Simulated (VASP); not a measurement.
# Ba2HgN (R-3m) in VASP: single point with PBE

Aim: the single point of Ba2HgN with PBE.

All numbers are computed with VASP 6.6.1; they aren't measurements. Logs are shortened: lines on timing, memory, paths and dates and some standing lists are left out, and cuts for length are marked.

### 1 The cell of the first run

It takes space group R-3m (No. 166, trigonal). The conventional cell has a = 4.283 Å, b = 4.283 Å, c = 21.802 Å, α = 90.00°, β = 90.00°, γ = 120.00°. N (site symmetry -3m) has 6 Ba at 2.80 Å within 3.7 Å. Within 3.7 Å of Ba (site symmetry 3m) lie 3 N at 2.80 Å and 3 Hg at 3.40 Å and 3 Ba at 3.60 Å. Hg (site symmetry -3m) has 6 Ba at 3.40 Å and 6 Hg at 4.28 Å and 6 N at 4.40 Å within 4.5 Å.

### 2 Single point, PBE

File INCAR:

```
SYSTEM = Ba2HgN
PREC     = Accurate       ! precision mode
ENCUT    = 600            ! plane-wave cutoff, eV
EDIFF    = 1E-6           ! SCF threshold, eV
ISMEAR   = -1             ! smearing method
SIGMA    = 0.0106         ! smearing width, eV
LREAL    = .False.        ! projectors in reciprocal space
LASPH    = .True.         ! aspherical terms in the spheres
NELM     = 120            ! most SCF steps
ALGO     = Normal         ! electronic algorithm
ISIF     = 2              ! what is computed and relaxed
LWAVE    = .False.        ! write WAVECAR
LCHARG   = .False.        ! write CHGCAR
GGA      = PE             ! functional
NBANDS   = 26             ! bands
GGA_COMPAT= .False.
```

File KPOINTS:

```
regular mesh
0
Gamma
  7 7 7
  0 0 0
```

File POSCAR:

```
Ba2HgN
1.0
    4.2831920304      0.0000002887      0.0000000982
   -2.1415962652      3.7093529633     -0.0000009849
    0.0000000000     -2.4729002384      7.2673826238
N Ba Hg
1 2 1
Direct
    0.5000000000      0.0000000000      0.5000000000
    0.2265660847      0.4531321694      0.6796982540
    0.7734339153      0.5468678306      0.3203017460
    0.0000000000      0.0000000000      0.0000000000
```

Potentials or basis: VASP PAW PBE potentials, release 64 (N, Ba_sv, Hg).

Started as:

```bash
> cat potpaw_PBE.64/N/POTCAR potpaw_PBE.64/Ba_sv/POTCAR potpaw_PBE.64/Hg/POTCAR > POTCAR
> mpirun -np 1 vasp_std > vasp.out
```

OUTCAR:

```text
SYSTEM = Ba2HgN
   PREC = Accurate
   ENCUT = 600
   EDIFF = 1E-6
   ISMEAR = -1
   LREAL = .False.
   LASPH = .True.
   NELM = 120
   ISIF = 2
   GGA = PE

 ion  position               nearest neighbor table
   1  0.500  0.000  0.500-   3 2.80   2 2.80   3 2.80   2 2.80   2 2.80   3 2.80
   2  0.227  0.453  0.680-   1 2.80   1 2.80   1 2.80   4 3.40   4 3.40   4 3.40   3 3.60   3 3.60
                             3 3.60
   3  0.773  0.547  0.320-   1 2.80   1 2.80   1 2.80   4 3.40   4 3.40   4 3.40   2 3.60   2 3.60
                             2 3.60
   4  0.000  0.000  0.000-   2 3.40   3 3.40   3 3.40   2 3.40   2 3.40   3 3.40

  LATTYP: Found a trigonal (rhomboedric) cell.
 ALAT       =     7.6765933714
 COS(alpha) =     0.8443432270

  Lattice vectors:

 A1 = (  -0.0000000000,  -2.4729002384,   7.2673826238)
 A2 = (   2.1415957652,   1.2364530136,   7.2673817371)
 A3 = (  -2.1415962652,   1.2364527249,   7.2673816389)

Analysis of symmetry for initial positions (statically):
=====================================================================
 Subroutine PRICEL returns:
 Original cell was already a primitive cell.

 Routine SETGRP: Setting up the symmetry group for a
 trigonal (rhombohedral) supercell.

 Subroutine GETGRP returns: Found 12 space group operations
 (whereof 12 operations were pure point group operations)
 out of a pool of 12 trial point group operations.

The static configuration has the point symmetry D_3d.

Analysis of symmetry for dynamics (positions and initial velocities):
=====================================================================
 Subroutine PRICEL returns:
 Original cell was already a primitive cell.

 Routine SETGRP: Setting up the symmetry group for a
 trigonal (rhombohedral) supercell.

 Subroutine GETGRP returns: Found 12 space group operations
 (whereof 12 operations were pure point group operations)
 out of a pool of 12 trial point group operations.

The dynamic configuration has the point symmetry D_3d.

 Subroutine INISYM returns: Found 12 space group operations
 (whereof 12 operations are pure point group operations),
 and found     1 'primitive' translations

----------------------------------------------------------------------------------------

                                     Primitive cell

  volume of cell :     115.4632

  direct lattice vectors                    reciprocal lattice vectors
     4.283192030  0.000000289  0.000000098     0.233470727  0.134794420  0.045867016
    -2.141596265  3.709352963 -0.000000985    -0.000000020  0.269588809  0.091734021
     0.000000000 -2.472900238  7.267382624    -0.000000003  0.000000035  0.137601133

  length of vectors
     4.283192030  4.283192030  7.676593371     0.273462793  0.284768777  0.137601133

  position of ions in fractional coordinates (direct lattice)
     0.500000000  0.000000000  0.500000000
     0.226566085  0.453132169  0.679698254
     0.773433915  0.546867831  0.320301746
     0.000000000  0.000000000  0.000000000

  ion indices of the primitive-cell ions
   primitive index   ion index
                 1           1
                 2           2
                 3           3
                 4           4

----------------------------------------------------------------------------------------

 KPOINTS: regular mesh

Automatic generation of k-mesh.
 Grid dimensions read from file:
 generate k-points for:    7    7    7

 Generating k-lattice:

  Cartesian coordinates                     Fractional coordinates (reciprocal lattice)
     0.033352961  0.019256346  0.006552431     0.142857143  0.000000000  0.000000000
    -0.000000003  0.038512687  0.013104860     0.000000000  0.142857143  0.000000000
    -0.000000000  0.000000005  0.019657305     0.000000000 -0.000000000  0.142857143

  Length of vectors
     0.039066113  0.040681254  0.019657305

  Shift w.r.t. Gamma in fractional coordinates (k-lattice)
     0.000000000  0.000000000  0.000000000

 Subroutine IBZKPT returns following result:
 ===========================================

 Found     44 irreducible k-points:

 Following reciprocal coordinates:
            Coordinates               Weight
  0.000000  0.000000  0.000000      1.000000
  0.142857 -0.000000  0.000000      6.000000
  0.285714  0.000000 -0.000000      6.000000
  0.428571  0.000000 -0.000000      6.000000
  0.000000  0.142857 -0.000000      6.000000
  0.142857  0.142857  0.000000     12.000000
[... 16 lines left out ...]
  0.000000  0.142857  0.142857      6.000000
  0.142857  0.142857  0.142857     12.000000
 [... further k-points ...]
   k-points           NKPTS =     44   k-points in BZ     NKDIM =     44   number of bands    NBANDS=     26
   number of dos      NEDOS =    301   number of ions     NIONS =      4
   total plane-waves  NPLWV =  82944
   dimension x,y,z NGX =    36 NGY =   36 NGZ =   64
   dimension x,y,z NGXF=    72 NGYF=   72 NGZF=  128
   ions per type =               1   2   1
   NGX,Y,Z   is equivalent  to a cutoff of  13.97, 13.97, 13.86 a.u.
   NGXF,Y,Z  is equivalent  to a cutoff of  27.95, 27.95, 27.72 a.u.
 SYSTEM =  Ba2HgN
   PREC   = accura    normal or accurate (medium, high low for compatibility)
   ISTART =      0    job   : 0-new  1-cont  2-samecut
   ICHARG =      2    charge: 1-file 2-atom 10-const
   ISPIN  =      1    spin polarized calculation?
   LNONCOLLINEAR =      F non collinear calculations
   LSORBIT =      F    spin-orbit coupling
   LASPH  =      T    aspherical Exc in radial PAW
   ENCUT  =  600.0 eV  44.10 Ry    6.64 a.u.   8.55  8.55 15.33*2*pi/ulx,y,z
   NELM   =    120;   NELMIN=  2; NELMDL= -5     # of ELM steps
   EDIFF  = 0.1E-05   stopping-criterion for ELM
   LREAL  =      F    real-space projection
   EDIFFG = 0.1E-04   stopping-criterion for IOM
   NSW    =      0    number of steps for IOM
   IBRION =     -1    ionic relax: 0-MD 1-quasi-New 2-CG
   NFREE  =      0    steps in history (QN), initial steepest desc. (CG)
   ISIF   =      2    stress and relaxation
   ISYM   =      2    0-nonsym 1-usesym 2-fastsym
   POTIM  = 0.5000    time-step for ionic-motion
   TEBEG  =    0.0;   TEEND  =   0.0 temperature during run
   PSTRESS=    0.0 pullay stress
   NELECT =      37.0000    total number of electrons
   NUPDOWN=      -1.0000    fix difference up-down
   EMIN   =  10.00;   EMAX   =-10.00  energy-range for DOS
   EFERMI =   0.00;   METHOD = LEGACY
   ISMEAR =    -1;   SIGMA  =   0.01  broadening in eV -4-tet -1-fermi 0-gaus
   EFERMI_NEDOS =   21; number of points for ismear=-14 and -15
   IALGO  =     38    algorithm
   IMIX   =      4    mixing-type and parameters
     AMIX     =   0.40;   BMIX     =  1.00
     AMIX_MAG =   1.60;   BMIX_MAG =  1.00
  volume/ion in A,a.u.               =      28.87       194.80
  Fermi-wavevector in a.u.,A,eV,Ry     =   1.120282  2.117027 17.075755  1.255033
  Thomas-Fermi vector in A             =   2.256928
   LORBIT       =      0    0 simple, 1 ext, 2 COOP (PROOUT), +10 PAW based schemes
   GGA     = PE    functional components
   LHFCALC =     F    Hartree Fock is set to
   AEXX    =    0.0000 exact exchange contribution
   IVDW    =     0    specifies the selected vdW correction
   LEPSILON=     F    determine dielectric tensor
   LRPA    =     F    only Hartree local field effects (RPA)
 non-spin polarized calculation
  energy-cutoff  :      600.00
  volume of cell :      115.46
 maximum number of plane-waves:      3889
 NGX is ok and might be reduce to    36

 number of electron      37.0000000 magnetization

 Free energy of the ion-electron system (eV)
  ---------------------------------------------------
  ext. energy  EPLUGINS =         0.00000000
  ---------------------------------------------------
  free energy    TOTEN  =       -13.44818291 eV

  energy without entropy =      -13.44670913  energy(sigma->0) =      -13.44744602

 E-fermi :   3.0022     XC(G=0):  -9.2661

 val. band max:        2.9994901908   @ k =   0.2857   0.1429  -0.0000
 cond. band min:       3.0096978275   @ k =   0.1429   0.2857  -0.0000
 fundamental gap:      0.0102076367
 Fermi energy:         3.0022292248

 k-point     1 :       0.0000    0.0000    0.0000
  band No.  band energies     occupation
      1     -24.8782      2.00000
      2     -24.6107      2.00000
      3     -11.2259      2.00000
      4      -9.9186      2.00000
      5      -9.9186      2.00000
      6      -9.6441      2.00000
[... 18 lines left out ...]
     25       6.6793      0.00000
     26       7.5828      0.00000

 k-point     2 :       0.1429   -0.0000    0.0000
  band No.  band energies     occupation
      1     -24.8557      2.00000
      2     -24.6120      2.00000
      3     -11.2101      2.00000
      4     -10.1362      2.00000
      5      -9.9827      2.00000
      6      -9.8189      2.00000
[... 18 lines left out ...]
     25       6.8632      0.00000
     26       6.9895      0.00000

 k-point     3 :       0.2857    0.0000   -0.0000
  band No.  band energies     occupation
      1     -24.7994      2.00000
      2     -24.6204      2.00000
      3     -11.2559      2.00000
      4     -10.4887      2.00000
      5     -10.1055      2.00000
      6      -9.9843      2.00000
[... 18 lines left out ...]
     25       7.1312      0.00000
     26       7.5822      0.00000

 k-point     4 :       0.4286    0.0000   -0.0000
  band No.  band energies     occupation
      1     -24.7411      2.00000
      2     -24.6398      2.00000
      3     -11.3829      2.00000
      4     -10.6768      2.00000
      5     -10.1922      2.00000
      6      -9.9425      2.00000
[... 18 lines left out ...]
     25       7.2329      0.00000
     26       8.5601      0.00000
[... 496 lines left out ...]
      1     -24.7995      2.00000
      2     -24.6202      2.00000
      3     -11.2508      2.00000
      4     -10.5126      2.00000
      5     -10.1057      2.00000
      6      -9.9564      2.00000
[... 18 lines left out ...]
     25       7.2064      0.00000
     26       7.8993      0.00000

 k-point    23 :       0.0000    0.1429    0.1429
  band No.  band energies     occupation
      1     -24.8541      2.00000
      2     -24.6137      2.00000
      3     -11.1868      2.00000
      4     -10.1753      2.00000
      5      -9.9771      2.00000
      6      -9.7794      2.00000
[... 18 lines left out ...]
     25       6.9014      0.00000
     26       7.7981      0.00000

 k-point    24 :       0.1429    0.1429    0.1429
  band No.  band energies     occupation
      1     -24.8147      2.00000
      2     -24.6184      2.00000
      3     -11.2171      2.00000
      4     -10.3816      2.00000
      5     -10.2225      2.00000
      6      -9.7977      2.00000
[... 18 lines left out ...]
     25       7.4406      0.00000
     26       7.7685      0.00000

 [... further k-points ...]
[... 5 lines left out ...]
  --------------------------------------------------------------------------------------
  -------------------------------------------------------------------------------------
  Total        0.9665353      0.9665353      5.5203419      0.0000000      0.0000011     -0.0000001
  in kB       13.4117231     13.4117231     76.6007198      0.0000000      0.0000159     -0.0000014
  external PRESSURE =      34.4747220 kB  Pullay stress =       0.0000000 kB

 VOLUME and BASIS-vectors are now :
 -----------------------------------------------------------------------------
  energy-cutoff  :      600.00
  volume of cell :      115.46
      direct lattice vectors                 reciprocal lattice vectors
     4.283192030  0.000000289  0.000000098     0.233470727  0.134794420  0.045867016
    -2.141596265  3.709352963 -0.000000985    -0.000000020  0.269588809  0.091734021
     0.000000000 -2.472900238  7.267382624    -0.000000003  0.000000035  0.137601133

 POSITION                                       TOTAL-FORCE (eV/Angst)
 -----------------------------------------------------------------------------------
      2.14160     -1.23645      3.63369         0.000000      0.000000     -0.000000
     -0.00000      0.00000      4.93963        -0.000000      0.000000      0.165589
      2.14160      1.23645      2.32775         0.000000     -0.000000     -0.165589
      0.00000      0.00000      0.00000         0.000000     -0.000000      0.000000
 -----------------------------------------------------------------------------------
    total drift:                               -0.000000      0.000000      0.000000

  FREE ENERGIE OF THE ION-ELECTRON SYSTEM (eV)
  ---------------------------------------------------
  free  energy   TOTEN  =       -13.4481829058 eV

  energy  without entropy=      -13.4467091336  energy(sigma->0) =      -13.44744602
```

Wall time 2.8 min (1 thread of Intel Xeon 8481C, shared host); peak memory 0.37 GiB.

What came out:

```
Free energy            : -13.4482 eV
Pressure               : 3.4 GPa
Largest force          : 0.166 eV/Å
Band gap on the k mesh : zero (an odd number of electrons rules out a gap without spin polarisation)
```

Forces in eV/Å, atoms in the order of the input:
```
N    0.000  0.000  0.000
Ba   0.000  0.000  0.166
Ba   0.000  0.000 -0.166
Hg   0.000  0.000  0.000
```

Stress tensor (GPa, compression positive):
```
1.34 0.00 0.00
0.00 1.34 0.00
0.00 0.00 7.66
```

Levels at points of the mesh, in eV from the Fermi level:
```
           k point  band 15  band 16  band 17  band 18  band 19  band 20  band 21  band 22
(0.00, 0.00, 0.00)    -5.55    -2.53    -1.93    -1.93     1.37     2.32     2.32     2.79
```

Caveat: the stress differs along the axes, from 1 to 8 GPa; spin-orbit coupling is left out, which moves the levels of the heavy elements.
